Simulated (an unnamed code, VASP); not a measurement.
## Two plane-wave programs on BAs

The input INCAR:

```
ALGO     = Normal         # electronic algorithm
EDIFF    = 1E-7           # SCF threshold, eV
EDIFFG   = -0.01          # ionic threshold
ENCUT    = 560            # plane-wave cutoff, eV
GGA      = RE             # functional
GGA_COMPAT= F            
IBRION   = 2              # ionic algorithm
ISIF     = 3              # what is computed and relaxed
ISMEAR   = -1             # smearing method
IVDW     = 12             # dispersion correction
LASPH    = T              # aspherical terms in the spheres
LCHARG   = F              # write CHGCAR
LREAL    = F              # projectors in reciprocal space
LWAVE    = F              # write WAVECAR
NELM     = 120            # most SCF steps
NELMIN   = 4            
NSW      = 60             # ionic steps
PREC     = Accurate       # precision mode
SIGMA    = 0.05           # smearing width, eV
```

File KPOINTS:

```
k-points
0
Gamma
  12 8 6
```

POSCAR

```
BAs
1.0
    2.1275493300      0.0000000000      0.0000000000
    0.0000000000      3.1740629400      0.0000000000
    0.0000000000      0.0000000000      4.9509801800
B As
1 1
Direct
    0.0000000000      0.5000000000      0.0000000000
    0.5000000000      0.5000000000      0.5000000000
```

input.yaml

```yaml
crystal:
  lattice:
    - [2.12754933, 0.0, 0.0]
    - [0.0, 3.17406294, 0.0]
    - [0.0, 0.0, 4.95098018]
  atoms:
    - { symbol: B, position: [0.0, 0.5, 0.0] }
    - { symbol: As, position: [0.5, 0.5, 0.5] }
hamiltonian:
  xc: revpbe
  pseudopotentials: { kind: paw }
  dispersion: d3bj
kpoints:
  mp_grid: { grid: [12, 8, 6] }
scf:
  occupations: { method: fermi_dirac, width: 0.05 }
output:
  forces: true
  stress: true
  eigenvalues: true
  write_density: true
  write_potential: true
  elf: true
  volumetric_format: npy
relax:
  f_tol: 0.01
  max_steps: 40
  cell: { stress_tol: 0.05 }
```

Alike in both runs: task relaxation of cell and atoms; functional revPBE; dispersion D3(BJ); k mesh 12 × 8 × 6; occupations fermi-dirac, width 0.05 eV; no spin polarisation.

|  | VASP | unnamed code |
| --- | --- | --- |
| version | VASP 6.6.1 | unnamed code |
| potentials or method | VASP PAW PBE potentials, release 64 (B, As_d) | unnamed-code PAW |
| plane-wave cutoff (eV) | 560 | 420 |
| valence electrons in the cell | 18 | 18 |

The unnamed code gave:

```
gap on the k mesh at the Fermi level, each at its own relaxed structure (eV)  : none
relaxed volume (Å³/atom)                                                      : 14.36
relaxed length of the cell vector where the two differ most in proportion (Å) : 2.748
```

Problem. Estimate VASP's values.

Solution. gap on the k mesh at the Fermi level, each at its own relaxed structure (eV): none; relaxed volume (Å³/atom): 14.36; relaxed length of the cell vector where the two differ most in proportion (Å): 2.750.

VASP's potentials were made for PBE, not for revPBE. A gap of «none» marks a metal or a gap that the smearing closes.

Noted on the unnamed code's run: the plane-wave basis is chosen anew once the cell has moved, so the energies of steps on either side of that aren't comparable.

Time and hardware:

|  | VASP | unnamed code |
| --- | --- | --- |
| wall time | not given | 55 s |
| run on | 1 core | 2 threads |
| processor | Intel Xeon 6975P-C (Granite Rapids) | Arm Neoverse V1 |
| launch command | `mpirun -np 1 vasp_std > vasp.out` | `dft run input.yaml --threads 2 --pin off --max-ram 5632MiB --backend cpu --events-out ev --progress --plain --runs-dir out` |

Each time is that of a single run on a host shared with other jobs, which can slow it. The unnamed code's time covers its whole relaxation, of 25 steps. The unnamed code was a development build.
